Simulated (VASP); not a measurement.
# Si2Mo in VASP: notebook, part 3 of 3

VASP 6.6.1. Earlier steps stand in the parts before.

**5. Relaxation of shape and atoms at fixed volume, PBE (14.12 Å³/atom)**

This run uses another cell than the first one, of 14.12 Å³/atom.

Input file INCAR:

```
SYSTEM = Si2Mo
PREC = Accurate
ENCUT = 600
EDIFF = 1E-6
ISMEAR = 0
SIGMA = 0.05
LREAL = .False.
LASPH = .True.
NELM = 100
ALGO = Normal
ISIF = 4
LWAVE = .False.
LCHARG = .False.
GGA = PE
IBRION = 2
NSW = 60
EDIFFG = -0.01
```

Input file KPOINTS:

```
regular mesh
0
Gamma
  14 14 14
  0 0 0
```

Input file POSCAR:

```
Si2Mo
1.0
   -1.6304876831      1.6304876831      3.9844489297
    1.6304876831     -1.6304876831      3.9844489297
    1.6304876831      1.6304876831     -3.9844489297
Si Mo
2 1
Direct
    0.3354190529      0.3354190529      0.0000000000
    0.6645809471      0.6645809471      0.0000000000
    0.0000000000      0.0000000000      0.0000000000
```

Potentials or basis: VASP PAW PBE potentials, release 64 (Si, Mo_sv).

Started as:

```
$ cat potpaw_PBE.64/Si/POTCAR potpaw_PBE.64/Mo_sv/POTCAR > POTCAR
$ mpirun -np 1 vasp_std > vasp.out
```

OUTCAR:

```text
SYSTEM = Si2Mo
   PREC = Accurate
   ENCUT = 600
   EDIFF = 1E-6
   ISMEAR = 0
   LREAL = .False.
   LASPH = .True.
   NELM = 100
   ISIF = 4
   GGA = PE
   IBRION = 2
   NSW = 60
   EDIFFG = -0.01

 ion  position               nearest neighbor table
   1  0.335  0.335  0.000-   2 2.62   3 2.65   3 2.65   3 2.65   3 2.65   3 2.67   2 2.68   2 2.68
                             2 2.68   2 2.68
   2  0.665  0.665  0.000-   1 2.62   3 2.65   3 2.65   3 2.65   3 2.65   3 2.67   1 2.68   1 2.68
                             1 2.68   1 2.68
   3  0.000  0.000  0.000-   2 2.65   2 2.65   1 2.65   1 2.65   2 2.65   2 2.65   1 2.65   1 2.65
                             1 2.67   2 2.67

  LATTYP: Found a body centered tetragonal cell.
 ALAT       =     3.2609753662
 C/A-ratio  =     2.4437160556

  Lattice vectors:

 A1 = (  -1.6304876831,   1.6304876831,   3.9844489297)
 A2 = (   1.6304876831,  -1.6304876831,   3.9844489297)
 A3 = (   1.6304876831,   1.6304876831,  -3.9844489297)

Analysis of symmetry for initial positions (statically):
=====================================================================
 Subroutine PRICEL returns:
 Original cell was already a primitive cell.

 Routine SETGRP: Setting up the symmetry group for a
 body centered tetragonal supercell.

 Subroutine GETGRP returns: Found 16 space group operations
 (whereof 16 operations were pure point group operations)
[... 282 lines left out ...]
  ---------------------------------------------------
  ext. energy  EPLUGINS =         0.00000000
  ---------------------------------------------------
  free energy    TOTEN  =       -23.22439180 eV

  energy without entropy =      -23.22390218  energy(sigma->0) =      -23.22414699

 E-fermi :  11.5238     XC(G=0): -12.1830

 val. band max:       11.3992179088   @ k =  -0.3571  -0.4286   0.3571
 cond. band min:      11.5292833315   @ k =  -0.4286  -0.4286   0.3571
 fundamental gap:      0.1300654227
 Fermi energy:        11.5238356970

 k-point     1 :       0.0000    0.0000    0.0000
  band No.  band energies     occupation
      1     -49.2938      2.00000
      2     -23.4054      2.00000
      3     -23.3654      2.00000
      4     -23.3654      2.00000
      5      -1.5161      2.00000
      6       5.4170      2.00000
      7       8.0451      2.00000
      8       8.6724      2.00000
      9       9.0184      2.00000
     10       9.0184      2.00000
     11      11.8084      0.00000
     12      14.3443      0.00000
     13      14.7996      0.00000
     14      14.7996      0.00000
[... 401 lines left out ...]
      2     -23.4873      2.00000
      3     -23.3944      2.00000
      4     -23.3911      2.00000
      5       0.3110      2.00000
      6       4.3257      2.00000
      7       6.6557      2.00000
      8       8.2708      2.00000
      9       8.9935      2.00000
     10       9.3784      2.00000
     11       9.8341      2.00000
     12      13.2085      0.00000
     13      13.5991      0.00000
     14      14.9149      0.00000
     15      16.0370      0.00000

 [... further k-points ...]

------------------------ aborting loop because EDIFF is reached ----------------------------------------

  FORCE on cell =-STRESS in cart. coord.  units (eV):
  Direction    XX          YY          ZZ          XY          YZ          ZX
  --------------------------------------------------------------------------------------
  -------------------------------------------------------------------------------------
  Total       -1.9155179     -1.9155179     -1.9109967      0.0000000      0.0000000     -0.0000000
  in kB      -72.4325025    -72.4325025    -72.2615403      0.0000000      0.0000000     -0.0000000
  external PRESSURE =     -72.3755151 kB  Pullay stress =       0.0000000 kB
[... 18 lines left out ...]
  FREE ENERGIE OF THE ION-ELECTRON SYSTEM (eV)
  ---------------------------------------------------
  free  energy   TOTEN  =       -23.2243918000 eV

  energy  without entropy=      -23.2239021820  energy(sigma->0) =      -23.22414699

 reached required accuracy - stopping structural energy minimisation
```

Run time: 13 min. Hardware: 1 thread of AMD EPYC 7R43 (Zen 3), shared host; peak memory 0.34 GiB.

Results:

| Item | Value |
| --- | --- |
| Free energy | -23.2244 eV |
| Energy gained by relaxing | 0.1 meV/atom |
| Ionic steps | 4 |
| Pressure after relaxing | -7.2 GPa |
| Band gap on the k mesh | zero (bands 11 and 12 overlap by 0.90 eV) |

Step by step:
| step | energy change (eV) | largest force (eV/Å) | pressure (GPa) | volume (Å³) |
| --- | --- | --- | --- | --- |
| 1 | 0.0000 | 0.0447 | -7.29 | 42.37 |
| 2 | -0.0001 | 0.0066 | -7.23 | 42.37 |
| 3 | -0.0002 | 0.0113 | -7.24 | 42.37 |
| 4 | -0.0002 | 0.0005 | -7.24 | 42.37 |

Final structure:
```yaml
crystal:
  lattice:
    - [-1.63115, 1.63115, 3.98120]
    - [1.63115, -1.63115, 3.98120]
    - [1.63115, 1.63115, -3.98120]
  atoms:
    - { symbol: Si, position: [0.33575, 0.33575, 0.00000] }
    - { symbol: Si, position: [0.66425, 0.66425, 0.00000] }
    - { symbol: Mo, position: [0.00000, 0.00000, 0.00000] }
```

Levels at points of the mesh, in eV from the Fermi level:
```tsv
k point	band 8	band 9	band 10	band 11	band 12	band 13	band 14	band 15
(0.00, 0.00, 0.00)	-2.85	-2.51	-2.51	0.28	2.82	3.28	3.28	3.37
(0.50, 0.00, 0.00)	-4.37	-2.49	-2.41	-0.48	2.04	2.98	3.65	4.01
(0.50, 0.50, 0.00)	-5.23	-4.26	-2.86	-1.26	2.08	2.47	2.97	3.19
(0.50, 0.50, 0.50)	-2.05	-0.57	-0.57	-0.52	-0.52	0.41	4.51	4.56
```

**6. Single point, PBE, non-collinear spin, zero start, spin-orbit coupling**

This run uses another cell than the first one, of 13.58 Å³/atom.

Input file INCAR:

```
SYSTEM = Si2Mo
  PREC = Accurate
  ENCUT = 520
  EDIFF = 1E-6
  ISMEAR = 0
  SIGMA = 0.05
  LREAL = .FALSE.
  LASPH = .TRUE.
  NELM = 150
  ALGO = Normal
  ISIF = 2
  LWAVE = .FALSE.
  LCHARG = .FALSE.
  MAGMOM = 0 0 0 0 0 0 0 0 0
  LORBIT = 11
  LSORBIT = .TRUE.
  GGA_COMPAT = .FALSE.
  LORBMOM = .TRUE.
  LMAXMIX = 4
  GGA = PE
  NBANDS = 35
```

Input file KPOINTS:

```
Automatic mesh
0
G
  14 14 14
  0 0 0
```

Input file POSCAR:

```
Si2Mo
1.0
   -1.6085189520      1.6085189520      3.9365666220
    1.6085189520     -1.6085189520      3.9365666220
    1.6085189520      1.6085189520     -3.9365666220
Si Mo
2 1
Direct
    0.3351149525      0.3351149525      0.0000000000
    0.6648850475      0.6648850475      0.0000000000
    0.0000000000      0.0000000000      0.0000000000
```

Potentials or basis: VASP PAW PBE potentials, release 64 (Si, Mo_sv).

Started as:

```
$ cat potpaw_PBE.64/Si/POTCAR potpaw_PBE.64/Mo_sv/POTCAR > POTCAR
$ mpirun -np 1 vasp_ncl > vasp.out
```

OUTCAR:

```text
SYSTEM = Si2Mo
   PREC = Accurate
   ENCUT = 520
   EDIFF = 1E-6
   ISMEAR = 0
   LREAL = .FALSE.
   LASPH = .TRUE.
   NELM = 150
   ISIF = 2
   LORBIT = 11
   LSORBIT = .TRUE.
   GGA = PE

 ion  position               nearest neighbor table
   1  0.335  0.335  0.000-   2 2.60   3 2.62   3 2.62   3 2.62   3 2.62   3 2.64   2 2.64   2 2.64
                             2 2.64   2 2.64
   2  0.665  0.665  0.000-   1 2.60   3 2.62   3 2.62   3 2.62   3 2.62   3 2.64   1 2.64   1 2.64
                             1 2.64   1 2.64
   3  0.000  0.000  0.000-   2 2.62   1 2.62   2 2.62   1 2.62   2 2.62   1 2.62   1 2.62   2 2.62
                             1 2.64   2 2.64

  LATTYP: Found a body centered tetragonal cell.
 ALAT       =     3.2170379040
 C/A-ratio  =     2.4473237428
[... 1221 lines left out ...]
     0.0000000     0.0000000     0.0000000     0.0000000     0.0000000     0.0000000     0.0000000
     0.0000000     0.0000000     0.0000000     0.0000000     0.0000000     0.0000000     0.0000000
     0.0000000     0.0000000     0.0000000     0.0000000     0.0000000     0.0000000     0.0000000
     0.0000000     0.0000000     0.0000000     0.0000000     0.0000000     0.0000000     0.0000000
     0.0000000     0.0000000     0.0000000     0.0000000     0.0000000     0.0000000     0.0000000

 total charge

# of ion       s       p       d       tot
------------------------------------------
    1        0.741   0.869   0.000   1.611
    2        0.741   0.869   0.000   1.611
    3        2.281   6.204   4.162  12.648
--------------------------------------------------
tot          3.764   7.942   4.162  15.869

 magnetization (x)

# of ion       s       p       d       tot
------------------------------------------
    1        0.000  -0.000   0.000  -0.000
    2        0.000  -0.000   0.000  -0.000
    3        0.000   0.000   0.000   0.000
--------------------------------------------------
tot          0.000  -0.000   0.000  -0.000

 magnetization (y)

# of ion       s       p       d       tot
------------------------------------------
    1        0.000   0.000   0.000   0.000
    2       -0.000   0.000   0.000   0.000
    3        0.000  -0.000   0.000  -0.000
--------------------------------------------------
tot          0.000   0.000   0.000   0.000

 magnetization (z)

# of ion       s       p       d       tot
------------------------------------------
    1        0.000   0.000   0.000   0.000
    2        0.000   0.000   0.000   0.000
    3       -0.000  -0.000   0.000   0.000
--------------------------------------------------
tot         -0.000  -0.000   0.000   0.000
```

It took 35 min on 1 thread of Oxide Virtual Turin-like, shared host; peak memory 0.69 GiB.

Results:

```
Free energy                                           : -23.3600 eV
Pressure                                              : 0.2 GPa
Largest force                                         : 0.005 eV/Å
Net moment                                            : 0.00 μB per cell
Valence electrons inside the program's atomic spheres : Si 1.61; Mo 12.65
```

Forces on the atoms (eV/Å):
```
Si   0.000  0.000 -0.005
Si   0.000  0.000  0.005
Mo   0.000  0.000  0.000
```

Moments on the atoms (μB; x, y, z):
```
Si  0.00 0.00 0.00
Si  0.00 0.00 0.00
Mo  0.00 0.00 0.00
```

**7. Overview**

| task | spin | cell | cutoff (eV) | gap on the mesh (eV) | pressure (GPa) | largest force (eV/Å) |
| --- | --- | --- | --- | --- | --- | --- |
| single point | off | a = 4.484, b = 4.505, c = 4.498 Å, angles 138.0, 138.3, 60.5°, 3 atoms, atomic positions A | 520 | none | 5.0 | 0.90 |
| relaxation of cell and atoms | off | relaxed from a = 4.550 Å, angles 138.7, 138.7, 59.9°, 3 atoms, atomic positions B | 600 | none | 0.0 | - |
| relaxation of shape and atoms at fixed volume | off | relaxed from a = 4.577 Å, angles 138.6, 138.6, 60.0°, 3 atoms, atomic positions C | 600 | none | -3.8 | - |
| relaxation of shape and atoms at fixed volume | off | relaxed from a = 4.604 Å, angles 138.5, 138.5, 60.1°, 3 atoms, atomic positions D | 600 | none | -7.2 | - |
| single point | non-collinear, zero start, SOC | a = 4.547 Å, angles 138.6, 138.6, 60.0°, 3 atoms, atomic positions C | 520 | - | 0.2 | 0.01 |

Alike in all rows: level PBE; potentials or basis VASP PAW PBE potentials, release 64 (Si, Mo_sv); k mesh 14 × 14 × 14; smearing gaussian 0.05 eV.

Caveats: the stress differs along the axes, from 2 to 9 GPa (at least some runs).

Absolute energies hang on the potentials; compare differences alone.

The gap in the log of VASP goes by the Fermi energy; the results here count the filled bands.